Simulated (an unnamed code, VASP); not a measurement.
## MgAl2C2 in VASP and in the unnamed code

INCAR

```
PREC = Accurate
ENCUT = 600
EDIFF = 1E-6
ISMEAR = 1
SIGMA = 0.01
LREAL = F
LASPH = T
NELM = 120
ALGO = Normal
ISIF = 2
LWAVE = F
LCHARG = F
NBANDS = 16
GGA_COMPAT = F
```

The input KPOINTS:

```
Automatic mesh
0
Gamma
  4 4 2
```

File POSCAR:

```
MgAl2C2
1.0
    3.3770000000      0.0000000000      0.0000000000
   -1.6885000000      2.9245677900      0.0000000000
    0.0000000000      0.0000000000      5.8170000000
Mg Al C
1 2 2
Direct
   -0.0017636333     -0.0025511729     -0.0042826817
    0.3286141257      0.6709975318      0.3389635194
    0.6721782419      0.3305469281      0.6639975156
    0.3378398737      0.6659208298      0.7160958192
    0.6639490393      0.3357722481      0.2859184720
```

Input for the unnamed code:

```yaml
crystal:
  lattice:
    - [3.377, 0.0, 0.0]
    - [-1.6885, 2.92456779, 0.0]
    - [0.0, 0.0, 5.817]
  atoms:
    - { symbol: Mg, position: [-0.0017636332922519656, -0.0025511728821116255, -0.0042826816588780806] }
    - { symbol: Al, position: [0.3286141256662581, 0.6709975317640071, 0.33896351941940267] }
    - { symbol: Al, position: [0.6721782419436525, 0.3305469281295516, 0.6639975156060888] }
    - { symbol: C, position: [0.33783987371129265, 0.6659208297896501, 0.7160958191744216] }
    - { symbol: C, position: [0.6639490393127087, 0.335772248095471, 0.285918471995159] }
kpoints:
  mp_grid:
    grid: [4, 4, 2]
hamiltonian:
  xc: lda
scf:
  convergence:
    dr2_threshold: 1.0e-07
  occupations:
    method: methfessel_paxton
    width: 0.01
output:
  forces: true
```

Alike in both runs: task single point; functional LDA; k mesh 4 × 4 × 2; occupations methfessel-paxton of order 1, width 0.01 eV; no spin polarisation.

|  | VASP | unnamed code |
| --- | --- | --- |
| version | VASP 6.6.1 | unnamed code |
| potentials or method | VASP PAW LDA potentials, release 64 (Mg, Al, C), cutoff 600 eV | plane waves, PAW |
| valence electrons in the cell | 16 | 24 |

|  | VASP | unnamed code | unnamed code less VASP |
| --- | --- | --- | --- |
| rms of the force components (eV/Å) | 0.693 | 0.687 | -0.0060 |

LDA's correlation is that of Perdew and Zunger in VASP and of Perdew and Wang (1992) in the unnamed code. Atom by atom the forces differ by 0.009 eV/Å (rms over components). VASP's potentials hold 16 valence electrons a cell and the unnamed code's 24, so a difference there can come from the potentials and not from the codes.

The k mesh is coarse, so the values compare programs but aren't converged.
